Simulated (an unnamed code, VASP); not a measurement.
## Cs8N: VASP beside the unnamed code

File INCAR:

```
SYSTEM = Cs8N
PREC     = Accurate       ! precision mode
ENCUT    = 600            ! plane-wave cutoff, eV
EDIFF    = 1E-6           ! SCF threshold, eV
ISMEAR   = 0              ! smearing method
SIGMA    = 0.1            ! smearing width, eV
LREAL    = .FALSE.        ! projectors in reciprocal space
LASPH    = .TRUE.         ! aspherical terms in the spheres
NELM     = 120            ! most SCF steps
ALGO     = Normal         ! electronic algorithm
ISIF     = 2              ! what is computed and relaxed
LWAVE    = .FALSE.        ! write WAVECAR
LCHARG   = .TRUE.         ! write CHGCAR
GGA      = PE             ! functional
LELF     = .TRUE.         ! ELF
LVHAR    = .TRUE.       
NBANDS   = 48             ! bands
GGA_COMPAT= .FALSE.
```

KPOINTS

```
Automatic mesh
0
G
  3 3 2
  0 0 0
```

POSCAR

```
Cs8N
1.0
    6.9875754800      0.0000000000      0.0000000000
   -3.4937877400      6.0514178800      0.0000000000
    0.0000000000      0.0000000000      9.6217806000
Cs N
8 1
Direct
    0.5000000000      0.0000000000      0.0000000000
    0.0000000000      0.5000000000      0.0000000000
    0.5000000000      0.5000000000      0.0000000000
    0.5000000000      0.0000000000      0.5000000000
    0.0000000000      0.5000000000      0.5000000000
    0.5000000000      0.5000000000      0.5000000000
    0.0000000000      0.0000000000      0.3227892300
    0.0000000000      0.0000000000      0.6772107700
    0.0000000000      0.0000000000      0.0000000000
```

Input for the unnamed code:

```yaml
crystal:
  lattice:
    - [6.98757548, 0.0, 0.0]
    - [-3.49378774, 6.05141788, 0.0]
    - [0.0, 0.0, 9.6217806]
  atoms:
    - { symbol: Cs, position: [0.5, 0.0, 0.0] }
    - { symbol: Cs, position: [0.0, 0.5, 0.0] }
    - { symbol: Cs, position: [0.5, 0.5, 0.0] }
    - { symbol: Cs, position: [0.5, 0.0, 0.5] }
    - { symbol: Cs, position: [0.0, 0.5, 0.5] }
    - { symbol: Cs, position: [0.5, 0.5, 0.5] }
    - { symbol: Cs, position: [0.0, 0.0, 0.32278923] }
    - { symbol: Cs, position: [0.0, 0.0, 0.67721077] }
    - { symbol: "N", position: [0.0, 0.0, 0.0] }
basis:
  ecutwfc: 420
kpoints:
  mp_grid: { grid: [3, 3, 2] }
hamiltonian:
  xc: pbe
scf:
  occupations: { method: gaussian, width: 0.1 }
  lower_state_search: "off"
output:
  forces: true
  stress: true
  eigenvalues: true
```

Alike in both runs: task single point; functional PBE; k mesh 3 × 3 × 2; occupations gaussian, width 0.1 eV; no spin polarisation.

|  | VASP | unnamed code |
| --- | --- | --- |
| version | VASP 6.6.1 | unnamed code |
| potentials or method | VASP PAW PBE potentials, release 64 (Cs_sv, N) | scalar-relativistic, plane waves, PAW |
| plane-wave cutoff (eV) | 600 | 420 |
| valence electrons in the cell | 77 | 77 |

|  | VASP | unnamed code | unnamed code less VASP |
| --- | --- | --- | --- |
| gap on the k mesh at the Fermi level (eV) | none | none | - |
| pressure (GPa) | 3.7 | 3.5 | -0.15 |
| traceless stress, the component that is largest in VASP (GPa) | -2.54 | -2.46 | +0.078 |
| rms of the force components (eV/Å) | 0.538 | 0.532 | -0.0060 |

Atom by atom the forces differ by 0.006 eV/Å (rms over components). A gap of «none» marks a metal or a gap that the smearing closes.

Neither program's run includes spin-orbit coupling.

Time and hardware:

- unnamed code: 9.7 s of wall time on 1 thread of an Arm Neoverse V2, started by `dft run input.yaml --threads 1 --pin off --max-ram 2560MiB --backend cpu --events-out ev --progress --plain --runs-dir out`.

Each time is that of a single run on a shared host, so it is rough. A run may also have computed things that aren't shown. The unnamed code was a development build. These times show the scale of the cost.
